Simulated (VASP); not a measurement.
# MgS (F-43m) in VASP: further runs, part 2 of 2

VASP 6.6.1. Earlier steps stand in the parts before.

## 3. Single point, PBEsol

INCAR

```
SYSTEM = MgS
PREC = Accurate ; ENCUT = 600
EDIFF = 1E-6 ; ISMEAR = -1
SIGMA = 0.02 ; LREAL = .False.
LASPH = .True. ; NELM = 120
ALGO = Normal ; ISIF = 2
LWAVE = .False. ; LCHARG = .False.
GGA = PS ; NBANDS = 11
GGA_COMPAT = .False.
```

KPOINTS

```
Automatic mesh
0
Gamma
  8 8 8
  0 0 0
```

POSCAR

```
MgS
1.0
    0.0000000000      2.8331200468      2.8331200468
    2.8331200468      0.0000000000      2.8331200468
    2.8331200468      2.8331200468      0.0000000000
S Mg
1 1
Direct
    0.2500000000      0.2500000000      0.2500000000
    0.0000000000      0.0000000000      0.0000000000
```

Potentials or basis: VASP PAW PBE potentials, release 64 (S, Mg).

The run is started by

```console
> cat potpaw_PBE.64/S/POTCAR potpaw_PBE.64/Mg/POTCAR > POTCAR
> mpirun -np 1 vasp_std > vasp.out
```

OUTCAR:

```text
SYSTEM = MgS
   PREC = Accurate
   ENCUT = 600
   EDIFF = 1E-6
   ISMEAR = -1
   LREAL = .False.
   LASPH = .True.
   NELM = 120
   ISIF = 2
   GGA = PS

 ion  position               nearest neighbor table
   1  0.250  0.250  0.250-   2 2.45   2 2.45   2 2.45   2 2.45
   2  0.000  0.000  0.000-   1 2.45   1 2.45   1 2.45   1 2.45

  LATTYP: Found a face centered cubic cell.
 ALAT       =     5.6662400936

  Lattice vectors:

 A1 = (   0.0000000000,   2.8331200468,   2.8331200468)
 A2 = (   2.8331200468,   0.0000000000,   2.8331200468)
 A3 = (   2.8331200468,   2.8331200468,   0.0000000000)

Analysis of symmetry for initial positions (statically):
=====================================================================
 Subroutine PRICEL returns:
 Original cell was already a primitive cell.

 Routine SETGRP: Setting up the symmetry group for a
 face centered cubic supercell.

 Subroutine GETGRP returns: Found 24 space group operations
 (whereof 24 operations were pure point group operations)
 out of a pool of 48 trial point group operations.

The static configuration has the point symmetry T_d .
[... 169 lines left out ...]
      1     -10.2747      2.00000
      2       0.9866      2.00000
      3       0.9866      2.00000
      4       0.9866      2.00000
      5       4.2716      0.00000
      6       8.8534      0.00000
      7       8.8534      0.00000
      8       8.8534      0.00000
      9      11.7653      0.00000
     10      11.7653      0.00000
     11      14.5151      0.00000
[... 309 lines left out ...]
 k-point    24 :      -0.3750    0.2500    0.1250
  band No.  band energies     occupation
      1      -9.4730      2.00000
      2      -1.8301      2.00000
      3      -0.3304      2.00000
      4       0.3300      2.00000
      5       6.9084      0.00000
      6       7.3553      0.00000
      7       9.6250      0.00000
      8       9.7417      0.00000
      9      12.2825      0.00000
     10      13.7004      0.00000
     11      15.1113      0.00000

 [... further k-points ...]

------------------------ aborting loop because EDIFF is reached ----------------------------------------

  FORCE on cell =-STRESS in cart. coord.  units (eV):
  Direction    XX          YY          ZZ          XY          YZ          ZX
  --------------------------------------------------------------------------------------
  -------------------------------------------------------------------------------------
  Total       -0.1448381     -0.1448381     -0.1448381     -0.0000000     -0.0000000      0.0000000
  in kB       -5.1023294     -5.1023294     -5.1023294     -0.0000000     -0.0000000      0.0000000
  external PRESSURE =      -5.1023294 kB  Pullay stress =       0.0000000 kB

 VOLUME and BASIS-vectors are now :
 -----------------------------------------------------------------------------
  energy-cutoff  :      600.00
  volume of cell :       45.48
      direct lattice vectors                 reciprocal lattice vectors
     0.000000000  2.833120047  2.833120047    -0.176483874  0.176483874  0.176483874
     2.833120047  0.000000000  2.833120047     0.176483874 -0.176483874  0.176483874
     2.833120047  2.833120047  0.000000000     0.176483874  0.176483874 -0.176483874

 POSITION                                       TOTAL-FORCE (eV/Angst)
 -----------------------------------------------------------------------------------
      1.41656      1.41656      1.41656        -0.000000      0.000000      0.000000
      0.00000      0.00000      0.00000         0.000000     -0.000000     -0.000000
 -----------------------------------------------------------------------------------
    total drift:                               -0.000000     -0.000000     -0.000000

  FREE ENERGIE OF THE ION-ELECTRON SYSTEM (eV)
  ---------------------------------------------------
  free  energy   TOTEN  =        -8.9174579111 eV

  energy  without entropy=       -8.9174579111  energy(sigma->0) =       -8.91745791
```

Run time: 11 s. Hardware: 1 thread of Intel Xeon (Emerald Rapids), shared host; peak memory 0.18 GiB.

Results:

* Free energy: -8.9175 eV
* Pressure: -0.5 GPa
* Band gap on the k mesh: 3.29 eV

Caveat: the PAW data sets were made with another functional, which shifts forces and pressure a little. A k mesh can miss the band edges.

## 4. Single point, HSE06

POSCAR is that of step 3.

INCAR.step1

```
SYSTEM = MgS
  PREC = Accurate
  ENCUT = 520
  EDIFF = 1E-5
  ISMEAR = 0
  SIGMA = 0.01
  LREAL = .FALSE.
  LASPH = .TRUE.
  NELM = 120
  ALGO = Normal
  ISIF = 2
  LWAVE = .TRUE.
  LCHARG = .FALSE.
  NBANDS = 11
  GGA = PE
  GGA_COMPAT = .FALSE.
```

INCAR.step2

```
SYSTEM = MgS
  PREC = Accurate
  ENCUT = 520
  EDIFF = 1E-6
  ISMEAR = 0
  SIGMA = 0.01
  LREAL = .FALSE.
  LASPH = .TRUE.
  NELM = 120
  ALGO = Normal
  ISIF = 2
  LWAVE = .FALSE.
  LCHARG = .FALSE.
  GGA = PE
  LHFCALC = .TRUE.
  HFSCREEN = 0.2079
  PRECFOCK = Normal
  NBANDS = 11
  ISTART = 1
  GGA_COMPAT = .FALSE.
```

KPOINTS

```
regular mesh
0
G
  6 6 6
  0 0 0
```

The run is started by

```console
> cat potpaw_PBE.64/S/POTCAR potpaw_PBE.64/Mg/POTCAR > POTCAR
> cp INCAR.step1 INCAR
> mpirun -np 1 vasp_std > vasp.out
> cp INCAR.step2 INCAR
> mpirun -np 1 vasp_std > vasp.out
```

Run time: 8.6 min. Hardware: 1 thread of Intel Xeon (Emerald Rapids), shared host; peak memory 0.29 GiB.

It converged, with:

| Item | Value |
| --- | --- |
| Free energy | -9.8456 eV |
| Pressure | -0.3 GPa |
| Band gap on the k mesh | 4.50 eV |

Levels at points of the mesh, in eV from the valence-band top:
| k point | band 2 | band 3 | band 4 | band 5 | band 6 | band 7 |
| --- | --- | --- | --- | --- | --- | --- |
| (0.00, 0.00, 0.00) | 0.00 | 0.00 | 0.00 | 4.50 | 9.18 | 9.18 |
| (0.50, 0.00, 0.00) | -3.38 | -0.36 | -0.36 | 6.22 | 8.82 | 8.82 |
| (0.50, 0.50, 0.00) | -3.05 | -1.13 | -1.13 | 4.86 | 6.74 | 12.61 |

Caveat: the PAW data sets were made with another functional, which shifts forces and pressure a little.

## 5. Overview

```csv
level,k mesh,cutoff (eV),smearing,grid for exact exchange (PRECFOCK),share of exact exchange,screening parameter,gap on the mesh (eV),pressure (GPa)
PBEsol,6 × 6 × 6,600,gaussian 0.01 eV,-,-,-,3.28,-0.5
PBEsol,8 × 8 × 8,600,fermi-dirac 0.02 eV,-,-,-,3.29,-0.5
HSE06,6 × 6 × 6,520,gaussian 0.01 eV,Normal,0.25,0.2079 1/Å,4.50,-0.3
```

Alike in all rows: task single point; potentials or basis VASP PAW PBE potentials, release 64 (S, Mg); no spin polarisation; cell as given.

On the cell as given the gap runs from 3.28 eV (PBEsol) to 4.50 eV (HSE06); the meshes differ, which moves gaps too.

Caveats: the PAW data sets were made with another functional, which shifts forces and pressure a little.

Total energies depend on the potentials used, so only differences within one code and one set of settings carry meaning.
